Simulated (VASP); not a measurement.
Set up this calculation in VASP 6.6.1, as the native input.

```yaml
Task: single point
Functional: HSE06
Potentials_or_basis: VASP PAW PBE potentials, release 64 (Se, W_sv)
Cutoff: 400 eV
k_mesh: 6 × 6 × 1
Occupations: gaussian, width 0.04 eV
Spin: no spin polarisation
Dipole_correction: yes
Grid_for_exact_exchange_PRECFOCK: Normal
Further_INCAR_settings: ALGO = Normal; EDIFF = 1e-06; NBANDS = 20
Share_of_exact_exchange: 0.25
Screening_parameter: 0.2079 1/Å
```

WSe2, a slab with vacuum:

```xyz
3
Lattice="3.2387 0.0000 0.0000 -1.6194 2.8048 0.0000 0.0000 0.0000 21.5600" Properties=species:S:1:pos:R:3 pbc="T T T"
Se    1.6194    0.9349    7.4597
Se    1.6194    0.9349   10.8343
W     0.0000    1.8699    9.1470
```

One way to write it, as run:

POSCAR

```
WSe2
1.0
    3.2387060409      0.0000000000      0.0000000000
   -1.6193530205      2.8048017068      0.0000000000
    0.0000000000      0.0000000000     21.5600000000
Se W
2 1
Direct
    0.6666666667      0.3333333333      0.3459982585
    0.6666666667      0.3333333333      0.5025166269
    0.3333333333      0.6666666667      0.4242565446
```

INCAR.step1

```
SYSTEM = WSe2
PREC = Accurate
ENCUT = 400
EDIFF = 1E-5
ISMEAR = 0
SIGMA = 0.04
LREAL = .FALSE.
LASPH = .TRUE.
NELM = 120
ALGO = Normal
ISIF = 2
LWAVE = .TRUE.
LCHARG = .FALSE.
LDIPOL = .TRUE.
IDIPOL = 3
DIPOL = 0.5 0.5 0.424
NBANDS = 20
GGA = PE
GGA_COMPAT = .FALSE.
NELMDL = -8
```

INCAR.step2

```
SYSTEM = WSe2
PREC = Accurate
ENCUT = 400
EDIFF = 1E-6
ISMEAR = 0
SIGMA = 0.04
LREAL = .FALSE.
LASPH = .TRUE.
NELM = 120
ALGO = Normal
ISIF = 2
LWAVE = .FALSE.
LCHARG = .FALSE.
LDIPOL = .TRUE.
IDIPOL = 3
DIPOL = 0.5 0.5 0.424
GGA = PE
LHFCALC = .TRUE.
HFSCREEN = 0.2079
PRECFOCK = Normal
NBANDS = 20
ISTART = 1
GGA_COMPAT = .FALSE.
```

KPOINTS

```
Automatic mesh
0
G
  6 6 1
  0 0 0
```

Potentials or basis: VASP PAW PBE potentials, release 64 (Se, W_sv).

The run is started by

```bash
$ cat potpaw_PBE.64/Se/POTCAR potpaw_PBE.64/W_sv/POTCAR > POTCAR
$ cp INCAR.step1 INCAR
$ mpirun -np 1 vasp_std > vasp.out
$ cp INCAR.step2 INCAR
$ mpirun -np 1 vasp_std > vasp.out
```

Results of the run:

The largest force is 0.199 eV/Å and the band gap on the k mesh is 2.16 eV (least direct gap 2.34 eV).

Caveat: the PAW data sets were made with another functional, which shifts forces and pressure a little; spin-orbit coupling is left out, which moves the levels of the heavy elements.

It took 9.6 min on 1 thread of Oxide Virtual Turin-like Processor, with other jobs on the host, peak memory 0.35 GiB.
